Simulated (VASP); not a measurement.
Here is a VASP 6.6.1 calculation.

INCAR

```
PREC = Accurate
ENCUT = 500
EDIFF = 1E-6
ISMEAR = -1
SIGMA = 0.08
LREAL = False
LASPH = True
NELM = 120
ALGO = Normal
ISIF = 2
LWAVE = False
LCHARG = True
GGA = CA
LELF = True
LVHAR = True
NBANDS = 18
GGA_COMPAT = False
```

KPOINTS

```
regular mesh
0
Gamma
  18 18 10
```

File POSCAR:

```
Ta
1.0
    2.4220168411      0.0000000000      0.0000000000
   -1.2110084205      2.0975281128      0.0000000000
    0.0000000000      0.0000000000      4.1064177361
Ta
2
Direct
    0.3333333333      0.6666666667      0.2500000000
    0.6666666667      0.3333333333      0.7500000000
```

Potentials or basis: VASP PAW LDA potentials, release 64 (Ta_pv).

Command:

```console
$ cat potpaw_LDA.64/Ta_pv/POTCAR > POTCAR
$ mpirun -np 1 vasp_std > vasp.out
```

Task: What does it give for the band gap on the k mesh?

Result: Zero (bands 11 and 12 overlap by 5.24 eV).

Task: Estimate the pressure.

Result: 298.0 GPa.

Stress tensor (GPa, compression positive):
```
298.19   0.00   0.00
  0.00 298.19   0.00
  0.00   0.00 297.74
```

Caveat: the cell stands under pressure; spin-orbit coupling is left out, which moves the levels of the heavy elements.

Time and hardware: the LDA single point behind this (2 atoms in its input) took 54 s on one MPI rank of Intel Xeon 8481C. The host was shared, so the time is rough.
